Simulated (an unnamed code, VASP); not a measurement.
Si3S2 in VASP and in the unnamed code

The input INCAR:

```
SYSTEM = Si3S2
PREC = Accurate ; ENCUT = 600
EDIFF = 1E-6 ; ISMEAR = 0
SIGMA = 0.1 ; LREAL = .FALSE.
LASPH = .TRUE. ; NELM = 80
ALGO = Normal ; ISIF = 3
LWAVE = .FALSE. ; LCHARG = .FALSE.
GGA = PE ; IBRION = 2
NSW = 90 ; EDIFFG = -0.04
```

Contents of KPOINTS:

```
regular mesh
0
G
  4 4 4
  0 0 0
```

POSCAR

```
Si3S2
1.0
   -3.6629120700      3.6629120700      3.6629120700
    3.6629120700     -3.6629120700      3.6629120700
    3.6629120700      3.6629120700     -3.6629120700
Si S
6 4
Direct
    0.0000000000      0.2318336200      0.2318336200
    0.0000000000      0.7681663800      0.7681663800
    0.2318336200      0.0000000000      0.2318336200
    0.7681663800      0.0000000000      0.7681663800
    0.2318336200      0.2318336200      0.0000000000
    0.7681663800      0.7681663800      0.0000000000
    0.0000000000      0.0000000000      0.0000000000
    0.0000000000      0.5000000000      0.5000000000
    0.5000000000      0.0000000000      0.5000000000
    0.5000000000      0.5000000000      0.0000000000
```

Input for the unnamed code:

```yaml
crystal:
  lattice:
    - [-3.66291207, 3.66291207, 3.66291207]
    - [3.66291207, -3.66291207, 3.66291207]
    - [3.66291207, 3.66291207, -3.66291207]
  atoms:
    - { symbol: Si, position: [0.0, 0.23183362, 0.23183362] }
    - { symbol: Si, position: [0.0, 0.76816638, 0.76816638] }
    - { symbol: Si, position: [0.23183362, 0.0, 0.23183362] }
    - { symbol: Si, position: [0.76816638, 0.0, 0.76816638] }
    - { symbol: Si, position: [0.23183362, 0.23183362, 0.0] }
    - { symbol: Si, position: [0.76816638, 0.76816638, 0.0] }
    - { symbol: S, position: [0.0, 0.0, 0.0] }
    - { symbol: S, position: [0.0, 0.5, 0.5] }
    - { symbol: S, position: [0.5, 0.0, 0.5] }
    - { symbol: S, position: [0.5, 0.5, 0.0] }
basis:
  ecutwfc: 420
kpoints:
  mp_grid: { grid: [4, 4, 4] }
hamiltonian:
  xc: pbe
scf:
  occupations: { method: gaussian, width: 0.1 }
  lower_state_search: "off"
output:
  forces: true
  stress: true
  eigenvalues: true
relax:
  adjacent_minimum: "off"
  f_tol: 0.04
  max_steps: 70
  cell: { stress_tol: 0.4 }
```

Alike in both runs: task relaxation of cell and atoms; functional PBE; k mesh 4 × 4 × 4; occupations gaussian, width 0.1 eV; no spin polarisation.

|  | VASP | unnamed code |
| --- | --- | --- |
| version | VASP 6.6.1 | unnamed code |
| potentials or method | VASP PAW PBE potentials, release 64 (Si, S), cutoff 600 eV | scalar-relativistic, plane waves, PAW |
| valence electrons in the cell | 48 | 48 |

|  | VASP | unnamed code | unnamed code less VASP |
| --- | --- | --- | --- |
| gap on the k mesh at the Fermi level, each at its own relaxed structure (eV) | none | none | - |
| relaxed volume (Å³/atom) | 35.64 | 35.88 | +0.237 |
| relaxed length of the cell vector where the two differ most in proportion (Å) | 7.736 | 7.753 | +0.0171 |

A gap of «none» marks a metal or a gap that the smearing closes.

Noted on VASP's run: the volume moved by over 15 %.

Time and hardware:

|  | VASP | unnamed code |
| --- | --- | --- |
| wall time | not given | 128 s |
| run on | 1 core | 1 thread |
| processor | AMD EPYC 9R45 (Zen 5) | AMD EPYC (Zen 3) |
| launch command | `mpirun -np 1 vasp_std > vasp.out` | `dft run input.yaml --threads 1 --pin off --max-ram 2560MiB --backend cpu --events-out ev --progress --plain --runs-dir out` |

Each run was timed once on a host shared with other jobs, which can slow it. The unnamed code's time covers its whole relaxation, of 10 steps. The unnamed code was a development build. These times show the scale of the cost.
